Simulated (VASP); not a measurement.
A run of VASP 6.6.1:

File INCAR:

```
SYSTEM = YRh
PREC = Accurate ; ENCUT = 500
EDIFF = 1E-6 ; ISMEAR = 0
SIGMA = 0.1 ; LREAL = .FALSE.
LASPH = .TRUE. ; NELM = 120
ALGO = Normal ; ISIF = 2
LWAVE = .FALSE. ; LCHARG = .FALSE.
GGA = PS ; NBANDS = 20
GGA_COMPAT = .FALSE.
```

The input KPOINTS:

```
regular mesh
0
G
  6 6 6
  0 0 0
```

Contents of POSCAR:

```
YRh
1.0
    3.4070000000      0.0000000000      0.0000000000
    0.0000000000      3.4070000000      0.0000000000
    0.0000000000      0.0000000000      3.4070000000
Y Rh
1 1
Direct
    0.5000000000      0.5000000000      0.5000000000
    0.0000000000      0.0000000000      0.0000000000
```

Potentials or basis: VASP PAW PBE potentials, release 64 (Y_sv, Rh_pv).

Run with:

```bash
$ cat potpaw_PBE.64/Y_sv/POTCAR potpaw_PBE.64/Rh_pv/POTCAR > POTCAR
$ mpirun -np 1 vasp_std > vasp.out
```

Hardware: 1 thread of AMD EPYC 7R13, on a shared host.

Question: Estimate the wall time of this run.

Answer: It took 34 s on 1 thread of AMD EPYC 7R13, on a shared host, peak memory 0.18 GiB. Counts: scf iterations 13, k points 20.
